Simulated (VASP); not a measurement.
Write the native input for VASP 6.6.1 that does the following.

```yaml
Task: single point
Functional: PBEsol
Potentials_or_basis: VASP PAW PBE potentials, release 64 (Ga_d, Sb)
Cutoff: 500 eV
k_mesh: 12 × 12 × 12
Occupations: gaussian, width 0.1 eV
Spin: no spin polarisation
Dipole_correction: no
Further_INCAR_settings: ALGO = Normal; EDIFF = 1e-06; NBANDS = 16
```

The structure of GaSb lies in POSCAR:

```
GaSb
1.0
    0.0000000000      3.0556525791      3.0556525791
    3.0556525791      0.0000000000      3.0556525791
    3.0556525791      3.0556525791      0.0000000000
Ga Sb
1 1
Direct
    0.0000000000      0.0000000000      0.0000000000
    0.2500000000      0.2500000000      0.2500000000
```

These files were run (other wordings do the same):

INCAR

```
ALGO     = Normal         # electronic algorithm
EDIFF    = 1E-6           # SCF threshold, eV
ENCUT    = 500            # plane-wave cutoff, eV
GGA      = PS             # functional
GGA_COMPAT= F            
ISIF     = 2              # what is computed and relaxed
ISMEAR   = 0              # smearing method
LASPH    = T              # aspherical terms in the spheres
LCHARG   = F              # write CHGCAR
LREAL    = F              # projectors in reciprocal space
LWAVE    = F              # write WAVECAR
NBANDS   = 16             # bands
NELM     = 120            # most SCF steps
PREC     = Accurate       # precision mode
SIGMA    = 0.1            # smearing width, eV
```

KPOINTS

```
k-points
0
Gamma
  12 12 12
```

Potentials or basis: VASP PAW PBE potentials, release 64 (Ga_d, Sb).

Launch:

```bash
$ cat potpaw_PBE.64/Ga_d/POTCAR potpaw_PBE.64/Sb/POTCAR > POTCAR
$ mpirun -np 1 vasp_std > vasp.out
```

It gave:

The pressure is 0.1 GPa and the band gap on the k mesh is 0.01 eV.

Caveat: the smearing spreads over this small gap; semilocal functionals underestimate gaps, and a narrow one can read as zero; the PAW data sets were made with another functional, which shifts forces and pressure a little; spin-orbit coupling is left out, which moves the levels of the heavy elements.

It took 56 s on 1 thread of AMD EPYC (Zen 4), with other jobs on the host, peak memory 0.19 GiB.
